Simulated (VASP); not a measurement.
**Li8BrCl7: single point with HSE06**

The system is Li8BrCl7.

```
Cl Br Li
1.0
    10.22432    0.00000    0.00000
     0.00000   10.22432    0.00000
     0.00000    0.00000   10.22432
Cl Br Li
28 4 32
Direct
  0.24810 0.00149 0.00296
  0.24685 0.00020 0.49727
  0.24905 0.49893 0.00160
  0.24802 0.50021 0.49855
  0.75256 0.99892 0.49866
  0.75010 0.50017 0.00056
  0.75109 0.50134 0.49970
  0.00068 0.25164 0.00075
  0.99952 0.25049 0.49970
  0.99954 0.74849 0.00172
  0.99859 0.74961 0.49850
  0.49823 0.25322 0.00157
  0.49957 0.74730 0.00288
  0.50096 0.74878 0.49724
  0.00081 0.00008 0.25152
  0.99952 0.00153 0.74866
  0.99952 0.50013 0.25027
  0.99839 0.49887 0.75011
  0.49807 0.99867 0.25000
  0.49945 0.50126 0.24892
  0.50109 0.50037 0.75168
  0.24818 0.25060 0.24895
  0.24661 0.25174 0.75143
  0.24910 0.74964 0.25003
  0.75116 0.25172 0.25012
  0.75261 0.25317 0.75007
  0.74977 0.74855 0.25122
  0.75117 0.74732 0.74875
  0.75063 0.00023 0.00110
  0.49953 0.25131 0.49920
  0.49962 0.00044 0.75006
  0.24865 0.74932 0.75015
  0.00642 0.99944 0.00218
  0.00115 0.99828 0.49855
  0.00085 0.50011 0.00069
  0.99975 0.50130 0.49974
  0.49177 0.99794 0.00743
  0.49800 0.99258 0.49244
  0.49798 0.50139 0.00199
  0.49938 0.50704 0.49791
  0.24762 0.25195 0.00217
  0.24199 0.25078 0.49813
  0.24880 0.74782 0.00750
  0.24822 0.74978 0.49275
  0.75124 0.25762 0.00065
  0.75699 0.25220 0.49952
  0.74984 0.74282 0.00183
  0.75191 0.74849 0.49813
  0.24779 0.00187 0.25152
  0.24202 0.00817 0.74834
  0.24857 0.49887 0.25037
  0.24789 0.49351 0.74966
  0.75150 0.00037 0.25690
  0.75701 0.00230 0.74234
  0.74996 0.49984 0.25145
  0.75131 0.49898 0.74822
  0.99947 0.25042 0.24895
  0.99842 0.25161 0.75221
  0.99793 0.74945 0.24982
  0.99302 0.74769 0.74999
  0.50001 0.25189 0.24340
  0.50178 0.25791 0.75778
  0.50093 0.74813 0.24875
  0.50755 0.74301 0.75183
```

| Property | Result |
| --- | --- |
| Program | VASP 6.6.1 |
| Task | single point |
| Functional | HSE06 |
| Potentials or basis | VASP PAW PBE potentials, release 64 (Cl, Br, Li_sv) |
| Cutoff | 520 eV |
| k mesh | 1 × 1 × 1 |
| Occupations | fermi-dirac, width 0.05 eV |
| Spin | no spin polarisation |
| Dipole correction | no |
| Grid for exact exchange (PRECFOCK) | Fast |
| Further INCAR settings | LREAL = Auto; ALGO = Normal; EDIFF = 1e-06; NBANDS = 198 |
| Share of exact exchange | 0.25 |
| Screening parameter | 0.2079 1/Å |

```yaml
Largest_force: 0.043 eV/Å
Band_gap_on_the_k_mesh: 7.40 eV
```

Forces in eV/Å, atoms in the order of the input:
```
Cl  -0.008  0.003  0.012
Cl  -0.009 -0.001 -0.008
Cl  -0.003  0.000  0.008
Cl  -0.008  0.000 -0.005
Cl   0.006 -0.005 -0.007
Cl  -0.003  0.000  0.001
Cl   0.005  0.004 -0.004
Cl   0.002  0.005  0.000
Cl   0.003  0.002 -0.001
Cl  -0.001 -0.006  0.007
Cl  -0.006  0.000 -0.004
Cl  -0.001  0.006  0.006
Cl  -0.001 -0.008  0.009
Cl   0.001 -0.006 -0.011
Cl  -0.001 -0.001 -0.003
Cl   0.001  0.003 -0.001
Cl   0.000 -0.002 -0.003
Cl  -0.002  0.002 -0.001
Cl  -0.002  0.000  0.003
Cl   0.001  0.004  0.000
Cl   0.000 -0.002 -0.001
Cl  -0.013  0.001  0.000
Cl  -0.010  0.005  0.004
Cl   0.000  0.001  0.002
Cl   0.003  0.006  0.002
Cl   0.003  0.005  0.002
Cl   0.005 -0.005  0.004
Cl   0.003 -0.009 -0.004
Br   0.002 -0.003  0.006
Br   0.005 -0.001 -0.005
Br  -0.003 -0.002  0.001
Br  -0.002 -0.006 -0.003
Li  -0.029  0.005 -0.015
Li  -0.006  0.010  0.008
Li  -0.003  0.003 -0.006
Li   0.005 -0.005  0.001
Li   0.023  0.013 -0.029
Li   0.006  0.026  0.032
Li   0.007 -0.005 -0.014
Li   0.002 -0.027  0.017
Li   0.018 -0.014 -0.019
Li   0.030 -0.008  0.013
Li   0.011  0.016 -0.031
Li   0.005  0.001  0.031
Li  -0.005 -0.030 -0.005
Li  -0.033 -0.013  0.006
Li   0.003  0.031 -0.009
Li  -0.018  0.008  0.013
Li   0.013 -0.010 -0.007
Li   0.029 -0.026  0.008
Li   0.014  0.002 -0.001
Li   0.011  0.026  0.003
Li  -0.009  0.000 -0.027
Li  -0.031 -0.013  0.028
Li   0.001  0.001 -0.007
Li  -0.008  0.003  0.011
Li   0.001 -0.002  0.003
Li   0.005 -0.007 -0.014
Li   0.011  0.004  0.000
Li   0.023  0.019  0.007
Li   0.000 -0.011  0.025
Li  -0.012 -0.029 -0.023
Li  -0.001  0.013  0.004
Li  -0.030  0.029 -0.007
```

Levels at points of the mesh, in eV from the valence-band top:
```tsv
k point	band 158	band 159	band 160	band 161	band 162	band 163
(0.00, 0.00, 0.00)	-0.19	0.00	0.00	7.40	7.65	7.65
```

It took 7.5 min on 1 × NVIDIA H100 80GB with 1 thread of AMD EPYC 7R13 Processor (Zen 3), on a shared host, peak memory 1.7 GiB.

Caveat: the k points lie up to 0.61 Å⁻¹ apart; the PAW data sets were made with another functional, which shifts forces and pressure a little. A k mesh can miss the band edges.
